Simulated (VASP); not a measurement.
# Ga8As7Se (a cell with a defect) in VASP: single point with LDA

Aim: the single point of Ga8As7Se (a cell with a defect) with LDA.

All numbers are computed with VASP 6.6.1; they aren't measurements. Logs are shortened: lines on timing, memory, paths and dates and some standing lists are left out, and cuts for length are marked.

## 1. The cell of the first run

The cell holds a defect, 16 atoms: a = 7.924 Å, b = 7.924 Å, c = 7.924 Å, α = 60.00°, β = 60.00°, γ = 60.00°.

## 2. Single point, LDA, collinear spin

INCAR reads:

```
SYSTEM = Ga8As7Se
PREC = Accurate ; ENCUT = 520
EDIFF = 1E-6 ; ISMEAR = 0
SIGMA = 0.02 ; LREAL = Auto
LASPH = .TRUE. ; NELM = 150
ALGO = Normal ; ISIF = 2
LWAVE = .FALSE. ; LCHARG = .FALSE.
ISPIN = 2 ; MAGMOM = 0 0 0.2 0 0.2 0 0.2 0.2 0.2 0 0 0 0 0 0 0
LORBIT = 11 ; NBANDS = 90
KPAR = 4
```

KPOINTS reads:

```
Automatic mesh
0
G
  3 3 3
  0 0 0
```

POSCAR reads:

```
Ga8As7Se
1.0
    0.0000000000      5.6033815718     -5.6033815718
    5.6033815718      5.6033815718      0.0000000000
    5.6033815718      0.0000000000     -5.6033815718
Ga Se As
8 1 7
Direct
    0.4993897727     -0.0016056338      0.5019384770
    0.4992789324      0.5007278857      0.5019115460
   -0.0061790317     -0.0042675542      0.5150672023
   -0.0036130367      0.5010106725      0.5023801446
    0.5106464506     -0.0035305494     -0.0021570184
    0.4993751481      0.5005588318     -0.0000464549
   -0.0047637761     -0.0044756174     -0.0032041529
   -0.0057755824      0.5131054161     -0.0026941757
    0.1229841657      0.1253159272      0.1270936946
    0.1255054006      0.6231410770      0.1285031683
    0.6226496015      0.1267545779      0.1281531510
    0.6216899046      0.6238899616      0.1281297338
    0.1255593017      0.1271806371      0.6243486664
    0.1254185109      0.6233268105      0.6248106380
    0.6213603001      0.1269209684      0.6252465807
    0.6233332424      0.6251546520      0.6267053378
```

Potentials or basis: VASP PAW LDA potentials, release 64 (Ga_d, Se, As).

Run with:

```console
$ cat potpaw_LDA.64/Ga_d/POTCAR potpaw_LDA.64/Se/POTCAR potpaw_LDA.64/As/POTCAR > POTCAR
$ mpirun -np 4 vasp_std > vasp.out
```

OUTCAR:

```text
SYSTEM = Ga8As7Se
   PREC = Accurate
   ENCUT = 520
   EDIFF = 1E-6
   ISMEAR = 0
   LREAL = Auto
   LASPH = .TRUE.
   NELM = 150
   ISIF = 2
   ISPIN = 2
   LORBIT = 11

 ion  position               nearest neighbor table
   1  0.499  0.998  0.502-  16 2.41  11 2.42  15 2.42  13 2.42
   2  0.499  0.501  0.502-  16 2.42  12 2.42  15 2.42  14 2.42
   3  0.994  0.996  0.515-  14 2.41  15 2.41  13 2.41   9 2.51
   4  0.996  0.501  0.502-  16 2.41  14 2.42  13 2.42  10 2.42
   5  0.511  0.996  0.998-  11 2.41  12 2.41  15 2.41   9 2.51
   6  0.499  0.501  1.000-  16 2.42  11 2.42  12 2.42  10 2.42
[... 8 lines left out ...]
  15  0.621  0.127  0.625-   3 2.41   5 2.41   2 2.42   1 2.42
  16  0.623  0.625  0.627-   4 2.41   1 2.41   6 2.42   2 2.42

  LATTYP: Found a face centered cubic cell.
 ALAT       =    11.2067631436

  Lattice vectors:

 A1 = (   0.0000000000,   5.6033815718,  -5.6033815718)
 A2 = (   5.6033815718,   5.6033815718,   0.0000000000)
 A3 = (   5.6033815718,   0.0000000000,  -5.6033815718)

Analysis of symmetry for initial positions (statically):
=====================================================================
 Subroutine PRICEL returns:
 Original cell was already a primitive cell.

 Routine SETGRP: Setting up the symmetry group for a
 face centered cubic supercell.

 Subroutine GETGRP returns: Found  1 space group operations
 (whereof  1 operations were pure point group operations)
 out of a pool of 48 trial point group operations.

The static configuration has the point symmetry C_1 .

Analysis of symmetry for dynamics (positions and initial velocities):
=====================================================================
 Subroutine PRICEL returns:
 Original cell was already a primitive cell.

 Routine SETGRP: Setting up the symmetry group for a
 face centered cubic supercell.

 Subroutine GETGRP returns: Found  1 space group operations
 (whereof  1 operations were pure point group operations)
 out of a pool of 48 trial point group operations.

The dynamic configuration has the point symmetry C_1 .

Analysis of structural, dynamic, and magnetic symmetry:
=====================================================================
 Subroutine PRICEL returns:
 Original cell was already a primitive cell.

 Routine SETGRP: Setting up the symmetry group for a
 face centered cubic supercell.

 Subroutine GETGRP returns: Found  1 space group operations
 (whereof  1 operations were pure point group operations)
 out of a pool of 48 trial point group operations.

The overall configuration has the point symmetry C_1 .

 Subroutine INISYM returns: Found  1 space group operations
 (whereof  1 operations are pure point group operations),
 and found     1 'primitive' translations

----------------------------------------------------------------------------------------

                                     Primitive cell

  volume of cell :     351.8687

  direct lattice vectors                    reciprocal lattice vectors
     0.000000000  5.603381572 -5.603381572    -0.089231831  0.089231831 -0.089231831
     5.603381572  5.603381572  0.000000000     0.089231831  0.089231831  0.089231831
     5.603381572  0.000000000 -5.603381572     0.089231831 -0.089231831 -0.089231831

  length of vectors
     7.924378214  7.924378214  7.924378214     0.154554066  0.154554066  0.154554066

  position of ions in fractional coordinates (direct lattice)
     0.499389773  0.998394366  0.501938477
     0.499278932  0.500727886  0.501911546
     0.993820968  0.995732446  0.515067202
     0.996386963  0.501010673  0.502380145
     0.510646451  0.996469451  0.997842982
     0.499375148  0.500558832  0.999953545
[... 8 lines left out ...]
     0.621360300  0.126920968  0.625246581
     0.623333242  0.625154652  0.626705338

  ion indices of the primitive-cell ions
   primitive index   ion index
                 1           1
                 2           2
                 3           3
                 4           4
                 5           5
                 6           6
[... 8 lines left out ...]
                15          15
                16          16

----------------------------------------------------------------------------------------

 KPOINTS: Automatic mesh

Automatic generation of k-mesh.
[... 43 lines left out ...]
   NGX,Y,Z   is equivalent  to a cutoff of  12.59, 12.59, 12.59 a.u.
   NGXF,Y,Z  is equivalent  to a cutoff of  25.17, 25.17, 25.17 a.u.
 SYSTEM =  Ga8As7Se
   PREC   = accura    normal or accurate (medium, high low for compatibility)
   ISTART =      0    job   : 0-new  1-cont  2-samecut
   ICHARG =      2    charge: 1-file 2-atom 10-const
   ISPIN  =      2    spin polarized calculation?
   LNONCOLLINEAR =      F non collinear calculations
   LSORBIT =      F    spin-orbit coupling
   LASPH  =      T    aspherical Exc in radial PAW
   ENCUT  =  520.0 eV  38.22 Ry    6.18 a.u.  14.73 14.73 14.73*2*pi/ulx,y,z
   NELM   =    150;   NELMIN=  2; NELMDL= -5     # of ELM steps
   EDIFF  = 0.1E-05   stopping-criterion for ELM
   LREAL  =      T    real-space projection
   EDIFFG = 0.1E-04   stopping-criterion for IOM
   NSW    =      0    number of steps for IOM
   IBRION =     -1    ionic relax: 0-MD 1-quasi-New 2-CG
   NFREE  =      0    steps in history (QN), initial steepest desc. (CG)
   ISIF   =      2    stress and relaxation
   ISYM   =      2    0-nonsym 1-usesym 2-fastsym
   POTIM  = 0.5000    time-step for ionic-motion
   TEBEG  =    0.0;   TEEND  =   0.0 temperature during run
   PSTRESS=    0.0 pullay stress
   NELECT =     145.0000    total number of electrons
   NUPDOWN=      -1.0000    fix difference up-down
   EMIN   =  10.00;   EMAX   =-10.00  energy-range for DOS
   EFERMI =   0.00;   METHOD = LEGACY
   ISMEAR =     0;   SIGMA  =   0.02  broadening in eV -4-tet -1-fermi 0-gaus
   EFERMI_NEDOS =   21; number of points for ismear=-14 and -15
   IALGO  =     38    algorithm
   IMIX   =      4    mixing-type and parameters
     AMIX     =   0.40;   BMIX     =  1.00
     AMIX_MAG =   1.60;   BMIX_MAG =  1.00
  volume/ion in A,a.u.               =      21.99       148.41
  Fermi-wavevector in a.u.,A,eV,Ry     =   1.218252  2.302163 20.192938  1.484139
  Thomas-Fermi vector in A             =   2.353545
   LORBIT       =     11    0 simple, 1 ext, 2 COOP (PROOUT), +10 PAW based schemes
   GGA     = CA    functional components
   LHFCALC =     F    Hartree Fock is set to
   AEXX    =    0.0000 exact exchange contribution
   IVDW    =     0    specifies the selected vdW correction
   LEPSILON=     F    determine dielectric tensor
   LRPA    =     F    only Hartree local field effects (RPA)
 spin polarized calculation
 Gauss-broadening in eV      SIGMA  =   0.02
  energy-cutoff  :      520.00
  volume of cell :      351.87
 maximum number of plane-waves:      9491
   NGX = 29   NGY = 29   NGZ = 29

 number of electron     145.0000014 magnetization       0.0001500

 number of electron     145.0000014 magnetization      -0.0000429

 Free energy of the ion-electron system (eV)
  ---------------------------------------------------
  ext. energy  EPLUGINS =         0.00000000
  ---------------------------------------------------
  free energy    TOTEN  =       -75.44351785 eV

  energy without entropy =      -75.44309993  energy(sigma->0) =      -75.44330889

 E-fermi :   5.2130     XC(G=0): -10.0416

 val. band max:        5.2130216052   @ k =   0.0000   0.0000   0.0000
 cond. band min:       5.2130309217   @ k =   0.0000   0.0000   0.0000
 fundamental gap:      0.0000093165
 Fermi energy:         5.2130262635

 spin component 1

 k-point     1 :       0.0000    0.0000    0.0000
  band No.  band energies     occupation
      1     -11.1647      1.00000
      2     -11.0045      1.00000
      3     -11.0045      1.00000
      4     -10.9758      1.00000
      5     -10.9757      1.00000
      6     -10.9756      1.00000
[... 1207 lines left out ...]
     83       7.8611      0.00000
     84       7.8841      0.00000
 Fermi energy:         5.2130262635

 spin component 2

 k-point     1 :       0.0000    0.0000    0.0000
  band No.  band energies     occupation
      1     -11.1648      1.00000
      2     -11.0045      1.00000
      3     -11.0045      1.00000
      4     -10.9758      1.00000
      5     -10.9757      1.00000
      6     -10.9756      1.00000
[... 1207 lines left out ...]
     83       7.8611      0.00000
     84       7.8841      0.00000
 [bands above 84 left out]

------------------------ aborting loop because EDIFF is reached ----------------------------------------

  FORCE on cell =-STRESS in cart. coord.  units (eV):
  Direction    XX          YY          ZZ          XY          YZ          ZX
  --------------------------------------------------------------------------------------
  -------------------------------------------------------------------------------------
  Total        4.5523477      4.5521882      4.5328365     -0.0030619      0.0005118      0.0124844
  in kB       20.7283829     20.7276567     20.6395415     -0.0139417      0.0023306      0.0568455
  external PRESSURE =      20.6985270 kB  Pullay stress =       0.0000000 kB

 VOLUME and BASIS-vectors are now :
 -----------------------------------------------------------------------------
  energy-cutoff  :      520.00
  volume of cell :      351.87
      direct lattice vectors                 reciprocal lattice vectors
     0.000000000  5.603381572 -5.603381572    -0.089231831  0.089231831 -0.089231831
     5.603381572  5.603381572  0.000000000     0.089231831  0.089231831  0.089231831
     5.603381572  0.000000000 -5.603381572     0.089231831 -0.089231831 -0.089231831

 POSITION                                       TOTAL-FORCE (eV/Angst)
 -----------------------------------------------------------------------------------
      8.40694      8.39266     -5.61082        -0.001147     -0.003510     -0.003099
      5.61817      5.60342     -5.61005         0.004510      0.001050     -0.004089
      8.46559     11.14823     -8.45488        -0.010824      0.015269      0.011932
      5.62238      8.39049     -8.39816        -0.004009      0.002078     -0.000703
     11.17489      8.44495     -8.45264         0.002798     -0.005586      0.007928
      8.40794      5.60301     -8.40131        -0.001105      0.001016      0.002546
[... 8 lines left out ...]
      4.21468      4.19291     -6.98521         0.000553      0.000981      0.003669
      7.01465      6.99575     -7.00444        -0.002678      0.002498      0.004626
 -----------------------------------------------------------------------------------
    total drift:                               -0.006195      0.006763     -0.002213

  FREE ENERGIE OF THE ION-ELECTRON SYSTEM (eV)
  ---------------------------------------------------
  free  energy   TOTEN  =       -75.4435178503 eV

  energy  without entropy=      -75.4430999321  energy(sigma->0) =      -75.44330889

 total charge

# of ion       s       p       d       tot
------------------------------------------
    1        0.905   0.837  10.000  11.742
    2        0.905   0.837  10.000  11.742
    3        0.923   0.792   9.999  11.714
    4        0.905   0.837  10.000  11.742
    5        0.923   0.792   9.999  11.714
    6        0.905   0.837  10.000  11.742
[... 8 lines left out ...]
   15        1.225   1.611   0.035   2.871
   16        1.220   1.619   0.034   2.873
--------------------------------------------------
tot         17.360  20.154  80.280 117.794

 magnetization (x)

# of ion       s       p       d       tot
------------------------------------------
    1        0.000  -0.000   0.000  -0.000
    2       -0.000  -0.000  -0.000  -0.000
    3       -0.000  -0.000   0.000  -0.000
    4       -0.000  -0.000  -0.000  -0.000
    5       -0.000  -0.000   0.000  -0.000
    6        0.000  -0.000  -0.000  -0.000
[... 8 lines left out ...]
   15        0.000   0.000  -0.000   0.000
   16       -0.000   0.000   0.000   0.000
--------------------------------------------------
tot         -0.000   0.000   0.000   0.000
```

Wall time 7.3 min (4 MPI ranks of Intel Xeon Platinum 8488C (Sapphire Rapids), shared host); peak memory 0.8 GiB.

What came out:

- Free energy: -75.4435 eV
- Pressure: 2.1 GPa
- Largest force: 0.022 eV/Å
- Net moment: 0.00 μB per cell
- Valence electrons inside the program's atomic spheres: Ga 11.74, 11.71 (each value once); Se 3.87; As 2.87

Forces on the atoms (eV/Å):
```
Ga  -0.001 -0.004 -0.003
Ga   0.005  0.001 -0.004
Ga  -0.011  0.015  0.012
Ga  -0.004  0.002 -0.001
Ga   0.003 -0.006  0.008
Ga  -0.001  0.001  0.003
Ga   0.017  0.008 -0.004
Ga  -0.009 -0.008 -0.009
Se  -0.004  0.003 -0.002
As  -0.001 -0.002 -0.008
As   0.007 -0.003  0.005
As  -0.002 -0.008 -0.002
As  -0.002 -0.004 -0.003
As   0.005  0.001 -0.001
As   0.001  0.001  0.004
As  -0.003  0.002  0.005
```
